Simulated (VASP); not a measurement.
# WF3 in VASP: single point with PBE

Aim: the single point of WF3 with PBE.

Program: VASP 6.6.1. These are calculated values, not measurements. Logs are shortened: lines on timing, memory, paths and dates and some standing lists are left out, and cuts for length are marked.

## Step 1: The cell of the first run

The typed cell holds 8 atoms: a = 5.744 Å, b = 5.744 Å, c = 4.074 Å, α = 90.00°, β = 90.00°, γ = 90.00°.

The cell was generated, and may not be a known phase.

## Step 2: Single point, PBE

The input, INCAR:

```
SYSTEM = WF3
ALGO = Normal ; EDIFF = 1E-6
ENCUT = 600 ; GGA = PE
GGA_COMPAT = .FALSE. ; ISIF = 2
ISMEAR = 0 ; LASPH = .TRUE.
LCHARG = .TRUE. ; LELF = .TRUE.
LREAL = .FALSE. ; LVHAR = .TRUE.
LWAVE = .FALSE. ; NBANDS = 45
NELM = 120 ; PREC = Accurate
SIGMA = 0.2
```

The input, KPOINTS:

```
k-points
0
G
  3 3 4
  0 0 0
```

The input, POSCAR:

```
WF3
1.0
    5.7441065509      0.0000000000      0.0000000000
    0.0000000000      5.7441065509      0.0000000000
    0.0000000000      0.0000000000      4.0740134972
W F
2 6
Direct
    0.5000000000      0.0000000000      1.0000414734
    0.0000000000      0.5000000000     -0.0000414734
    0.2500000000      0.7500000000      0.0000000000
    0.7500000000      0.7500000000      0.0000000000
    0.7500000000      0.2500000000      0.0000000000
    0.2500000000      0.2500000000      0.0000000000
    0.5000000000      0.0000000000      0.5000539975
    0.0000000000      0.5000000000      0.4999460025
```

Potentials or basis: VASP PAW PBE potentials, release 64 (W_sv, F).

The run is started by

```bash
$ cat potpaw_PBE.64/W_sv/POTCAR potpaw_PBE.64/F/POTCAR > POTCAR
$ mpirun -np 1 vasp_std > vasp.out
```

OUTCAR:

```text
SYSTEM = WF3
   EDIFF = 1E-6
   ENCUT = 600
   GGA = PE
   ISIF = 2
   ISMEAR = 0
   LASPH = .TRUE.
   LREAL = .FALSE.
   NELM = 120
   PREC = Accurate

 ion  position               nearest neighbor table
   1  0.500  0.000  0.000-   3 2.03   4 2.03   5 2.03   6 2.03   7 2.04   7 2.04
   2  0.000  0.500  1.000-   3 2.03   4 2.03   5 2.03   6 2.03   8 2.04   8 2.04
   3  0.250  0.750  0.000-   1 2.03   2 2.03
   4  0.750  0.750  0.000-   1 2.03   2 2.03
   5  0.750  0.250  0.000-   1 2.03   2 2.03
   6  0.250  0.250  0.000-   1 2.03   2 2.03
   7  0.500  0.000  0.500-   1 2.04   1 2.04
   8  0.000  0.500  0.500-   2 2.04   2 2.04

  LATTYP: Found a simple tetragonal cell.
 ALAT       =     5.7441065509
 C/A-ratio  =     0.7092510317

  Lattice vectors:

 A1 = (   5.7441065509,   0.0000000000,   0.0000000000)
 A2 = (   0.0000000000,   5.7441065509,   0.0000000000)
 A3 = (   0.0000000000,   0.0000000000,   4.0740134972)

Analysis of symmetry for initial positions (statically):
=====================================================================
 Subroutine PRICEL returns:
 Original cell was already a primitive cell.

 Routine SETGRP: Setting up the symmetry group for a
 simple tetragonal supercell.

 Subroutine GETGRP returns: Found 16 space group operations
 (whereof  8 operations were pure point group operations)
 out of a pool of 16 trial point group operations.

The static configuration has the point symmetry D_2d.
 The point group associated with its full space group is D_4h.

Analysis of symmetry for dynamics (positions and initial velocities):
=====================================================================
 Subroutine PRICEL returns:
 Original cell was already a primitive cell.

 Routine SETGRP: Setting up the symmetry group for a
 simple tetragonal supercell.

 Subroutine GETGRP returns: Found 16 space group operations
 (whereof  8 operations were pure point group operations)
 out of a pool of 16 trial point group operations.

The dynamic configuration has the point symmetry D_2d.
 The point group associated with its full space group is D_4h.

 Subroutine INISYM returns: Found 16 space group operations
 (whereof  8 operations are pure point group operations),
 and found     1 'primitive' translations

----------------------------------------------------------------------------------------

                                     Primitive cell

  volume of cell :     134.4211

  direct lattice vectors                    reciprocal lattice vectors
     5.744106551  0.000000000  0.000000000     0.174091478  0.000000000  0.000000000
     0.000000000  5.744106551  0.000000000     0.000000000  0.174091478  0.000000000
     0.000000000  0.000000000  4.074013497     0.000000000  0.000000000  0.245458195

  length of vectors
     5.744106551  5.744106551  4.074013497     0.174091478  0.174091478  0.245458195

  position of ions in fractional coordinates (direct lattice)
     0.500000000  0.000000000  0.000041473
     0.000000000  0.500000000  0.999958527
     0.250000000  0.750000000  0.000000000
     0.750000000  0.750000000  0.000000000
     0.750000000  0.250000000  0.000000000
     0.250000000  0.250000000  0.000000000
     0.500000000  0.000000000  0.500053997
     0.000000000  0.500000000  0.499946003

  ion indices of the primitive-cell ions
   primitive index   ion index
                 1           1
                 2           2
                 3           3
                 4           4
                 5           5
                 6           6
                 7           7
                 8           8

----------------------------------------------------------------------------------------

 KPOINTS: k-points

Automatic generation of k-mesh.
 Grid dimensions read from file:
 generate k-points for:    3    3    4

 Generating k-lattice:

  Cartesian coordinates                     Fractional coordinates (reciprocal lattice)
     0.058030493  0.000000000  0.000000000     0.333333333  0.000000000  0.000000000
     0.000000000  0.058030493  0.000000000     0.000000000  0.333333333  0.000000000
     0.000000000  0.000000000  0.061364549     0.000000000  0.000000000  0.250000000

  Length of vectors
     0.058030493  0.058030493  0.061364549

  Shift w.r.t. Gamma in fractional coordinates (k-lattice)
     0.000000000  0.000000000  0.000000000

 Subroutine IBZKPT returns following result:
 ===========================================

 Found      9 irreducible k-points:

 Following reciprocal coordinates:
            Coordinates               Weight
  0.000000  0.000000  0.000000      1.000000
  0.333333  0.000000  0.000000      4.000000
  0.333333  0.333333  0.000000      4.000000
  0.000000  0.000000  0.250000      2.000000
  0.333333  0.000000  0.250000      8.000000
  0.333333  0.333333  0.250000      8.000000
  0.000000  0.000000  0.500000      1.000000
  0.333333  0.000000  0.500000      4.000000
  0.333333  0.333333  0.500000      4.000000
   k-points           NKPTS =      9   k-points in BZ     NKDIM =      9   number of bands    NBANDS=     45
   number of dos      NEDOS =    301   number of ions     NIONS =      8
   total plane-waves  NPLWV =  82944
   dimension x,y,z NGX =    48 NGY =   48 NGZ =   36
   dimension x,y,z NGXF=    96 NGYF=   96 NGZF=   72
   ions per type =               2   6
   NGX,Y,Z   is equivalent  to a cutoff of  13.89, 13.89, 14.69 a.u.
   NGXF,Y,Z  is equivalent  to a cutoff of  27.78, 27.78, 29.38 a.u.
 SYSTEM =  WF3
   PREC   = accura    normal or accurate (medium, high low for compatibility)
   ISTART =      0    job   : 0-new  1-cont  2-samecut
   ICHARG =      2    charge: 1-file 2-atom 10-const
   ISPIN  =      1    spin polarized calculation?
   LNONCOLLINEAR =      F non collinear calculations
   LSORBIT =      F    spin-orbit coupling
   LASPH  =      T    aspherical Exc in radial PAW
   ENCUT  =  600.0 eV  44.10 Ry    6.64 a.u.  11.47 11.47  8.14*2*pi/ulx,y,z
   NELM   =    120;   NELMIN=  2; NELMDL= -5     # of ELM steps
   EDIFF  = 0.1E-05   stopping-criterion for ELM
   LREAL  =      F    real-space projection
   EDIFFG = 0.1E-04   stopping-criterion for IOM
   NSW    =      0    number of steps for IOM
   IBRION =     -1    ionic relax: 0-MD 1-quasi-New 2-CG
   NFREE  =      0    steps in history (QN), initial steepest desc. (CG)
   ISIF   =      2    stress and relaxation
   ISYM   =      2    0-nonsym 1-usesym 2-fastsym
   POTIM  = 0.5000    time-step for ionic-motion
   TEBEG  =    0.0;   TEEND  =   0.0 temperature during run
   PSTRESS=    0.0 pullay stress
   NELECT =      70.0000    total number of electrons
   NUPDOWN=      -1.0000    fix difference up-down
   EMIN   =  10.00;   EMAX   =-10.00  energy-range for DOS
   EFERMI =   0.00;   METHOD = LEGACY
   ISMEAR =     0;   SIGMA  =   0.20  broadening in eV -4-tet -1-fermi 0-gaus
   EFERMI_NEDOS =   21; number of points for ismear=-14 and -15
   IALGO  =     38    algorithm
   IMIX   =      4    mixing-type and parameters
     AMIX     =   0.40;   BMIX     =  1.00
     AMIX_MAG =   1.60;   BMIX_MAG =  1.00
  volume/ion in A,a.u.               =      16.80       113.39
  Fermi-wavevector in a.u.,A,eV,Ry     =   1.317099  2.488956 23.602698  1.734749
  Thomas-Fermi vector in A             =   2.447164
   LORBIT       =      0    0 simple, 1 ext, 2 COOP (PROOUT), +10 PAW based schemes
   GGA     = PE    functional components
   LHFCALC =     F    Hartree Fock is set to
   AEXX    =    0.0000 exact exchange contribution
   IVDW    =     0    specifies the selected vdW correction
   LEPSILON=     F    determine dielectric tensor
   LRPA    =     F    only Hartree local field effects (RPA)
 non-spin polarized calculation
 Gauss-broadening in eV      SIGMA  =   0.20
  energy-cutoff  :      600.00
  volume of cell :      134.42
 maximum number of plane-waves:      4528
 NGX is ok and might be reduce to    48

 number of electron      69.9999974 magnetization

 Free energy of the ion-electron system (eV)
  ---------------------------------------------------
  ext. energy  EPLUGINS =         0.00000000
  ---------------------------------------------------
  free energy    TOTEN  =       -50.45146246 eV

  energy without entropy =      -50.35870565  energy(sigma->0) =      -50.40508406

 E-fermi :   3.6719     XC(G=0):  -8.5494

 val. band max:        3.4257390645   @ k =   0.3333   0.0000   0.0000
 cond. band min:       3.6772872068   @ k =   0.0000   0.0000   0.5000
 fundamental gap:      0.2515481423
 Fermi energy:         3.6718578707

 k-point     1 :       0.0000    0.0000    0.0000
  band No.  band energies     occupation
      1     -72.0364      2.00000
      2     -72.0357      2.00000
      3     -36.4285      2.00000
      4     -36.4285      2.00000
      5     -36.3408      2.00000
      6     -36.3407      2.00000
[... 37 lines left out ...]
     44       9.5746      0.00000
     45       9.7168      0.00000

 k-point     2 :       0.3333    0.0000    0.0000
  band No.  band energies     occupation
      1     -72.0362      2.00000
      2     -72.0358      2.00000
      3     -36.4070      2.00000
      4     -36.4068      2.00000
      5     -36.3631      2.00000
      6     -36.3629      2.00000
[... 37 lines left out ...]
     44       7.9733      0.00000
     45      10.3344      0.00000

 k-point     3 :       0.3333    0.3333    0.0000
  band No.  band energies     occupation
      1     -72.0361      2.00000
      2     -72.0360      2.00000
      3     -36.4299      2.00000
      4     -36.4083      2.00000
      5     -36.3617      2.00000
      6     -36.3395      2.00000
[... 277 lines left out ...]
     44       8.9043      0.00000
     45       9.1800      0.00000

 k-point     9 :       0.3333    0.3333    0.5000
  band No.  band energies     occupation
      1     -72.0358      2.00000
      2     -72.0356      2.00000
      3     -36.4281      2.00000
      4     -36.4205      2.00000
      5     -36.4196      2.00000
      6     -36.4065      2.00000
[... 37 lines left out ...]
     44       9.3379      0.00000
     45       9.4527      0.00000

------------------------ aborting loop because EDIFF is reached ----------------------------------------

  FORCE on cell =-STRESS in cart. coord.  units (eV):
  Direction    XX          YY          ZZ          XY          YZ          ZX
  --------------------------------------------------------------------------------------
  -------------------------------------------------------------------------------------
  Total        1.2120076      1.2120076      0.7791279      0.0000000      0.0000000     -0.0000000
  in kB       14.4460296     14.4460296      9.2864965      0.0000000      0.0000000     -0.0000000
  external PRESSURE =      12.7261852 kB  Pullay stress =       0.0000000 kB

 VOLUME and BASIS-vectors are now :
 -----------------------------------------------------------------------------
  energy-cutoff  :      600.00
  volume of cell :      134.42
      direct lattice vectors                 reciprocal lattice vectors
     5.744106551  0.000000000  0.000000000     0.174091478  0.000000000  0.000000000
     0.000000000  5.744106551  0.000000000     0.000000000  0.174091478  0.000000000
     0.000000000  0.000000000  4.074013497     0.000000000  0.000000000  0.245458195

 POSITION                                       TOTAL-FORCE (eV/Angst)
 -----------------------------------------------------------------------------------
      2.87205      0.00000      0.00017         0.000000      0.000000      0.000177
      0.00000      2.87205      4.07384        -0.000000      0.000000     -0.000177
      1.43603      4.30808      0.00000         0.000000     -0.000000     -0.000000
      4.30808      4.30808      0.00000        -0.000000     -0.000000     -0.000000
      4.30808      1.43603      0.00000         0.000000      0.000000     -0.000000
      1.43603      1.43603      0.00000         0.000000      0.000000      0.000000
      2.87205      0.00000      2.03723         0.000000      0.000000     -0.000983
      0.00000      2.87205      2.03679        -0.000000      0.000000      0.000983
 -----------------------------------------------------------------------------------
    total drift:                                0.000000     -0.000000     -0.000000

  FREE ENERGIE OF THE ION-ELECTRON SYSTEM (eV)
  ---------------------------------------------------
  free  energy   TOTEN  =       -50.4514624604 eV

  energy  without entropy=      -50.3587056500  energy(sigma->0) =      -50.40508406
```

Run time: 79 s. Hardware: 1 thread of Intel Xeon 8481C, shared host; peak memory 0.29 GiB.

Results:

- Free energy: -50.4515 eV
- Pressure: 1.3 GPa
- Band gap on the k mesh: zero (bands 35 and 36 overlap by 0.58 eV)

Levels at points of the mesh, in eV from the Fermi level:
| k point | band 31 | band 32 | band 33 | band 34 | band 35 | band 36 | band 37 | band 38 | band 39 | band 40 |
| --- | --- | --- | --- | --- | --- | --- | --- | --- | --- | --- |
| (0.00, 0.00, 0.00) | -7.38 | -6.87 | -1.25 | -1.25 | -1.25 | 0.07 | 0.07 | 0.63 | 0.99 | 1.31 |
| (0.00, 0.00, 0.50) | -6.84 | -6.84 | -1.21 | 0.01 | 0.01 | 1.05 | 1.05 | 1.06 | 1.39 | 2.03 |

Caveat: the k points lie up to 0.39 Å⁻¹ apart, too coarse for converged energies and pressures of a metal; spin-orbit coupling is left out, which moves the levels of the heavy elements.

The gap in the log of VASP goes by the Fermi energy; the results here count the filled bands.